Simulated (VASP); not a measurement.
# NaTa3O3 (P3m1) in VASP: relaxation of cell and atoms with PBE

Aim: the relaxation of cell and atoms of NaTa3O3 with PBE.

Everything below comes from runs of VASP 6.6.1. Logs are shortened: lines on timing, memory, paths and dates and some standing lists are left out, and cuts for length are marked.

## Step 1: The cell of the first run

It takes space group P3m1 (No. 156, trigonal). The conventional cell has a = 2.923 Å, b = 2.923 Å, c = 11.866 Å, α = 90.00°, β = 90.00°, γ = 120.00°. Na (site symmetry 3m) has 6 O at 2.33 to 2.44 Å and 6 Na at 2.92 Å and 2 Ta at 2.99 to 3.09 Å within 3.1 Å. Ta (site symmetry 3m) has 3 O at 2.56 Å and 9 Ta at 2.92 to 3.02 Å within 3.4 Å. Ta (site symmetry 3m) has 6 O at 2.15 to 2.16 Å within 2.8 Å. Ta (site symmetry 3m) has 3 O at 2.18 Å and 9 Ta at 2.92 to 3.02 Å and 1 Na at 2.99 Å within 3.1 Å. Within 3.0 Å of O (site symmetry 3m) lie 6 Ta at 2.16 to 2.56 Å and 7 O at 2.68 to 2.92 Å. Within 2.8 Å of O (site symmetry 3m) lie 3 Ta at 2.15 Å and 3 Na at 2.44 Å and 1 O at 2.68 Å. O (site symmetry 3m) has 3 Ta at 2.18 Å and 3 Na at 2.33 Å and 6 O at 2.92 Å within 3.0 Å.

## Step 2: Relaxation of cell and atoms, PBE

Input file INCAR:

```
SYSTEM = NaTa3O3
  ALGO = Fast
  EDIFF = 1E-6
  EDIFFG = -0.01
  ENCUT = 600
  GGA = PE
  IBRION = 2
  ISIF = 3
  ISMEAR = 0
  LASPH = .True.
  LCHARG = .False.
  LREAL = .False.
  LWAVE = .False.
  NELM = 100
  NSW = 100
  PREC = Accurate
  SIGMA = 0.1
```

Input file KPOINTS:

```
k-points
0
Gamma
  12 12 4
  0 0 0
```

Input file POSCAR:

```
NaTa3O3
1.0
    2.9233775895      0.0000000000      0.0000000000
   -1.4616887947      2.5317192573      0.0000000000
    0.0000000000      0.0000000000     11.8655283212
Na Ta O
1 3 3
Direct
    0.0000000000      0.0000000000      0.9951474825
    0.6666666667      0.3333333333      0.4583402356
    0.0000000000      0.0000000000      0.7351112799
    0.0000000000      0.0000000000      0.2468283780
    0.3333333333      0.6666666667      0.6210871722
    0.3333333333      0.6666666667      0.8469848446
    0.6666666667      0.3333333333      0.1305006072
```

Potentials or basis: VASP PAW PBE potentials, release 64 (Na_pv, Ta_pv, O).

Launch:

```sh
$ cat potpaw_PBE.64/Na_pv/POTCAR potpaw_PBE.64/Ta_pv/POTCAR potpaw_PBE.64/O/POTCAR > POTCAR
$ mpirun -np 1 vasp_std > vasp.out
```

OUTCAR:

```text
SYSTEM = NaTa3O3
   EDIFF = 1E-6
   EDIFFG = -0.01
   ENCUT = 600
   GGA = PE
   IBRION = 2
   ISIF = 3
   ISMEAR = 0
   LASPH = .True.
   LREAL = .False.
   NELM = 100
   NSW = 100
   PREC = Accurate

 ion  position               nearest neighbor table
   1  0.000  0.000  0.995-   7 2.33   7 2.33   7 2.33   4 2.99   3 3.09
   2  0.667  0.333  0.458-   5 2.56   5 2.56   5 2.56   4 3.02   4 3.02   4 3.02
   3  0.000  0.000  0.735-   6 2.15   6 2.15   6 2.15   5 2.16   5 2.16   5 2.16   1 3.09
   4  0.000  0.000  0.247-   7 2.18   7 2.18   7 2.18   1 2.99   2 3.02   2 3.02   2 3.02
   5  0.333  0.667  0.621-   3 2.16   3 2.16   3 2.16   2 2.56   2 2.56   2 2.56
   6  0.333  0.667  0.847-   3 2.15   3 2.15   3 2.15
   7  0.667  0.333  0.131-   4 2.18   4 2.18   4 2.18   1 2.33   1 2.33   1 2.33

  LATTYP: Found a hexagonal cell.
 ALAT       =     2.9233775895
 C/A-ratio  =     4.0588421981

  Lattice vectors:

 A1 = (   2.9233775895,   0.0000000000,   0.0000000000)
 A2 = (  -1.4616887947,   2.5317192573,   0.0000000000)
 A3 = (   0.0000000000,   0.0000000000,  11.8655283212)

Analysis of symmetry for initial positions (statically):
=====================================================================
 Subroutine PRICEL returns:
 Original cell was already a primitive cell.

 Routine SETGRP: Setting up the symmetry group for a
 hexagonal supercell.

 Subroutine GETGRP returns: Found  6 space group operations
 (whereof  6 operations were pure point group operations)
 out of a pool of 24 trial point group operations.

The static configuration has the point symmetry C_3v.

Analysis of symmetry for dynamics (positions and initial velocities):
=====================================================================
 Subroutine PRICEL returns:
 Original cell was already a primitive cell.

 Routine SETGRP: Setting up the symmetry group for a
 hexagonal supercell.

 Subroutine GETGRP returns: Found  6 space group operations
 (whereof  6 operations were pure point group operations)
 out of a pool of 24 trial point group operations.

The dynamic configuration has the point symmetry C_3v.

 Subroutine INISYM returns: Found  6 space group operations
 (whereof  6 operations are pure point group operations),
 and found     1 'primitive' translations

----------------------------------------------------------------------------------------

                                     Primitive cell

  volume of cell :      87.8188

  direct lattice vectors                    reciprocal lattice vectors
     2.923377589  0.000000000  0.000000000     0.342070078  0.197494252  0.000000000
    -1.461688795  2.531719257  0.000000000     0.000000000  0.394988503  0.000000000
     0.000000000  0.000000000 11.865528321     0.000000000  0.000000000  0.084277748

  length of vectors
     2.923377589  2.923377589 11.865528321     0.394988503  0.394988503  0.084277748

  position of ions in fractional coordinates (direct lattice)
     0.000000000  0.000000000  0.995147483
     0.666666667  0.333333333  0.458340236
     0.000000000  0.000000000  0.735111280
     0.000000000  0.000000000  0.246828378
     0.333333333  0.666666667  0.621087172
     0.333333333  0.666666667  0.846984845
     0.666666667  0.333333333  0.130500607

  ion indices of the primitive-cell ions
   primitive index   ion index
                 1           1
                 2           2
                 3           3
                 4           4
                 5           5
                 6           6
                 7           7

----------------------------------------------------------------------------------------

 KPOINTS: k-points

Automatic generation of k-mesh.
 Grid dimensions read from file:
 generate k-points for:   12   12    4

 Generating k-lattice:

  Cartesian coordinates                     Fractional coordinates (reciprocal lattice)
     0.028505840  0.016457854  0.000000000     0.083333333  0.000000000  0.000000000
     0.000000000  0.032915709  0.000000000     0.000000000  0.083333333  0.000000000
     0.000000000  0.000000000  0.021069437     0.000000000  0.000000000  0.250000000

  Length of vectors
     0.032915709  0.032915709  0.021069437

  Shift w.r.t. Gamma in fractional coordinates (k-lattice)
     0.000000000  0.000000000  0.000000000

 Subroutine IBZKPT returns following result:
 ===========================================

 Found     69 irreducible k-points:

 Following reciprocal coordinates:
            Coordinates               Weight
  0.000000  0.000000  0.000000      1.000000
  0.083333  0.000000  0.000000      6.000000
  0.166667  0.000000  0.000000      6.000000
  0.250000  0.000000  0.000000      6.000000
  0.333333  0.000000  0.000000      6.000000
  0.416667  0.000000  0.000000      6.000000
[... 16 lines left out ...]
  0.166667  0.000000  0.250000      6.000000
  0.000000  0.166667  0.250000      6.000000
 [... further k-points ...]
   k-points           NKPTS =     69   k-points in BZ     NKDIM =     69   number of bands    NBANDS=     34
   number of dos      NEDOS =    301   number of ions     NIONS =      7
   total plane-waves  NPLWV =  55296
   dimension x,y,z NGX =    24 NGY =   24 NGZ =   96
   dimension x,y,z NGXF=    48 NGYF=   48 NGZF=  192
   ions per type =               1   3   3
   NGX,Y,Z   is equivalent  to a cutoff of  13.65, 13.65, 13.45 a.u.
   NGXF,Y,Z  is equivalent  to a cutoff of  27.30, 27.30, 26.90 a.u.
 SYSTEM =  NaTa3O3
   PREC   = accura    normal or accurate (medium, high low for compatibility)
   ISTART =      0    job   : 0-new  1-cont  2-samecut
   ICHARG =      2    charge: 1-file 2-atom 10-const
   ISPIN  =      1    spin polarized calculation?
   LNONCOLLINEAR =      F non collinear calculations
   LSORBIT =      F    spin-orbit coupling
   LASPH  =      T    aspherical Exc in radial PAW
   ENCUT  =  600.0 eV  44.10 Ry    6.64 a.u.   5.84  5.84 23.70*2*pi/ulx,y,z
   NELM   =    100;   NELMIN=  2; NELMDL= -5     # of ELM steps
   EDIFF  = 0.1E-05   stopping-criterion for ELM
   LREAL  =      F    real-space projection
   EDIFFG = -.1E-01   stopping-criterion for IOM
   NSW    =    100    number of steps for IOM
   IBRION =      2    ionic relax: 0-MD 1-quasi-New 2-CG
   NFREE  =      1    steps in history (QN), initial steepest desc. (CG)
   ISIF   =      3    stress and relaxation
   ISYM   =      2    0-nonsym 1-usesym 2-fastsym
   POTIM  = 0.5000    time-step for ionic-motion
   TEBEG  =    0.0;   TEEND  =   0.0 temperature during run
   PSTRESS=    0.0 pullay stress
   NELECT =      58.0000    total number of electrons
   NUPDOWN=      -1.0000    fix difference up-down
   EMIN   =  10.00;   EMAX   =-10.00  energy-range for DOS
   EFERMI =   0.00;   METHOD = LEGACY
   ISMEAR =     0;   SIGMA  =   0.10  broadening in eV -4-tet -1-fermi 0-gaus
   EFERMI_NEDOS =   21; number of points for ismear=-14 and -15
   IALGO  =     68    algorithm
   IMIX   =      4    mixing-type and parameters
     AMIX     =   0.40;   BMIX     =  1.00
     AMIX_MAG =   1.60;   BMIX_MAG =  1.00
  volume/ion in A,a.u.               =      12.55        84.66
  Fermi-wavevector in a.u.,A,eV,Ry     =   1.425679  2.694142 27.654653  2.032560
  Thomas-Fermi vector in A             =   2.546037
   LORBIT       =      0    0 simple, 1 ext, 2 COOP (PROOUT), +10 PAW based schemes
   GGA     = PE    functional components
   LHFCALC =     F    Hartree Fock is set to
   AEXX    =    0.0000 exact exchange contribution
   IVDW    =     0    specifies the selected vdW correction
   LEPSILON=     F    determine dielectric tensor
   LRPA    =     F    only Hartree local field effects (RPA)
 conjugate gradient relaxation of ions
 non-spin polarized calculation
 RMM-DIIS sequential band-by-band and
 Gauss-broadening in eV      SIGMA  =   0.10
  energy-cutoff  :      600.00
  volume of cell :       87.82
 maximum number of plane-waves:      2957
   NGX = 11   NGY = 11   NGZ = 47

--------------------------------------- Ionic step        1  -------------------------------------------

 number of electron      57.9999995 magnetization

 Free energy of the ion-electron system (eV)
  ---------------------------------------------------
  ext. energy  EPLUGINS =         0.00000000
  ---------------------------------------------------
  free energy    TOTEN  =       -62.74407417 eV

  energy without entropy =      -62.73168189  energy(sigma->0) =      -62.73787803

------------------------ aborting loop because EDIFF is reached ----------------------------------------

  FORCE on cell =-STRESS in cart. coord.  units (eV):
  Direction    XX          YY          ZZ          XY          YZ          ZX
  --------------------------------------------------------------------------------------
  -------------------------------------------------------------------------------------
  Total        0.3570491      0.3570491      0.0101787      0.0000000      0.0000000      0.0000000
  in kB        6.5140486      6.5140486      0.1857022      0.0000000      0.0000000      0.0000000
  external PRESSURE =       4.4045998 kB  Pullay stress =       0.0000000 kB
[... 104 lines left out ...]
  FREE ENERGIE OF THE ION-ELECTRON SYSTEM (eV)
  ---------------------------------------------------
  free  energy   TOTEN  =       -62.7447399535 eV

  energy  without entropy=      -62.7323851436  energy(sigma->0) =      -62.73856255

[... ionic steps 4 to 11 ...]

--------------------------------------- Ionic step       12  -------------------------------------------

 number of electron      57.9999997 magnetization

------------------------ aborting loop because EDIFF is reached ----------------------------------------

  FORCE on cell =-STRESS in cart. coord.  units (eV):
  Direction    XX          YY          ZZ          XY          YZ          ZX
  --------------------------------------------------------------------------------------
  -------------------------------------------------------------------------------------
  Total        0.0219942      0.0219942      0.0043256      0.0000000      0.0000000      0.0000000
  in kB        0.4007675      0.4007675      0.0788186      0.0000000      0.0000000      0.0000000
  external PRESSURE =       0.2934512 kB  Pullay stress =       0.0000000 kB
[... 67 lines left out ...]
  energy  without entropy=      -62.7331511153  energy(sigma->0) =      -62.73910625

--------------------------------------- Ionic step       14  -------------------------------------------

 number of electron      57.9999997 magnetization

 Free energy of the ion-electron system (eV)
  ---------------------------------------------------
  ext. energy  EPLUGINS =         0.00000000
  ---------------------------------------------------
  free energy    TOTEN  =       -62.74506675 eV

  energy without entropy =      -62.73313651  energy(sigma->0) =      -62.73910163

 E-fermi :   6.4088     XC(G=0): -11.9373

 val. band max:        6.3804760305   @ k =   0.0833   0.0833   0.2500
 cond. band min:       6.4125231830   @ k =   0.0833   0.0833   0.5000
 fundamental gap:      0.0320471525
 Fermi energy:         6.4087915254

 k-point     1 :       0.0000    0.0000    0.0000
  band No.  band energies     occupation
      1     -30.0571      2.00000
      2     -29.2726      2.00000
      3     -29.2726      2.00000
      4     -28.4383      2.00000
      5     -27.9354      2.00000
      6     -27.7007      2.00000
[... 877 lines left out ...]
     33       7.9134      0.00000
     34       8.0686      0.00000

 [... further k-points ...]

------------------------ aborting loop because EDIFF is reached ----------------------------------------

  FORCE on cell =-STRESS in cart. coord.  units (eV):
  Direction    XX          YY          ZZ          XY          YZ          ZX
  --------------------------------------------------------------------------------------
  -------------------------------------------------------------------------------------
  Total        0.0074992      0.0074992     -0.0069430      0.0000000      0.0000000      0.0000000
  in kB        0.1366340      0.1366340     -0.1264991      0.0000000      0.0000000      0.0000000
  external PRESSURE =       0.0489230 kB  Pullay stress =       0.0000000 kB
[... 22 lines left out ...]
  FREE ENERGIE OF THE ION-ELECTRON SYSTEM (eV)
  ---------------------------------------------------
  free  energy   TOTEN  =       -62.7450667510 eV

  energy  without entropy=      -62.7331365067  energy(sigma->0) =      -62.73910163

 reached required accuracy - stopping structural energy minimisation
```

Wall time 47 min (1 thread of Oxide Virtual Turin-like, shared host); peak memory 0.36 GiB.

Results:

```
Free energy                           : -62.7451 eV
Relaxed volume                        : 12.56 Å³/atom
Relaxed cell                          : a = 2.927 Å, b = 2.927 Å, c = 11.849 Å, α = 90.00°, β = 90.00°, γ = 120.00°
Space group after relaxing (to 0.1 Å) : P3m1 (No. 156)
Energy gained by relaxing             : 0.1 meV/atom
Ionic steps                           : 14
Pressure after relaxing               : 0.0 GPa
Largest force after relaxing          : 0.005 eV/Å
Band gap on the k mesh                : zero (bands 29 and 30 overlap by 0.43 eV)
```

Forces on the atoms (eV/Å):
```
Na   0.000  0.000  0.002
Ta   0.000  0.000 -0.002
Ta   0.000  0.000 -0.002
Ta   0.000  0.000  0.005
O    0.000  0.000 -0.002
O    0.000  0.000 -0.004
O    0.000  0.000  0.003
```

Step by step:
```csv
step,energy change (eV),largest force (eV/Å),pressure (GPa),volume (Å³)
1,0.0000,0.0957,0.44,87.82
2,-0.0002,0.0541,-0.65,88.26
3,-0.0007,0.0465,-0.15,88.05
4,-0.0008,0.0420,0.03,87.97
5,-0.0008,0.0438,0.02,87.97
6,-0.0009,0.0214,0.01,87.94
7,-0.0009,0.0215,0.02,87.95
8,-0.0010,0.0110,-0.04,87.95
9,-0.0010,0.0107,-0.04,87.95
10,-0.0010,0.0125,0.03,87.92
11,-0.0010,0.0112,0.05,87.93
12,-0.0010,0.0123,0.03,87.93
13,-0.0010,0.0133,0.03,87.93
14,-0.0010,0.0049,0.00,87.94
```

Final structure:
```yaml
crystal:
  lattice:
    - [2.92734, 0.00000, 0.00000]
    - [-1.46367, 2.53515, 0.00000]
    - [0.00000, 0.00000, 11.84923]
  atoms:
    - { symbol: Na, position: [0.00000, 0.00000, 0.99500] }
    - { symbol: Ta, position: [0.66667, 0.33333, 0.45917] }
    - { symbol: Ta, position: [0.00000, 0.00000, 0.73491] }
    - { symbol: Ta, position: [0.00000, 0.00000, 0.24684] }
    - { symbol: O, position: [0.33333, 0.66667, 0.62081] }
    - { symbol: O, position: [0.33333, 0.66667, 0.84682] }
    - { symbol: O, position: [0.66667, 0.33333, 0.13044] }
```

Levels at points of the mesh, in eV from the Fermi level:
```tsv
k point	band 27	band 28	band 29	band 30	band 31	band 32
(0.00, 0.00, 0.00)	-1.24	-0.35	0.30	0.30	0.81	1.17
(0.50, 0.00, 0.00)	-2.03	-1.75	-0.15	1.75	1.88	3.05
(0.00, 0.00, 0.50)	-1.17	-0.41	0.30	0.30	0.83	1.18
(0.50, 0.00, 0.50)	-1.97	-1.79	-0.17	1.74	1.88	3.04
```

Caveat: spin-orbit coupling is left out, which moves the levels of the heavy elements.

The gap in the log of VASP goes by the Fermi energy; the results here count the filled bands.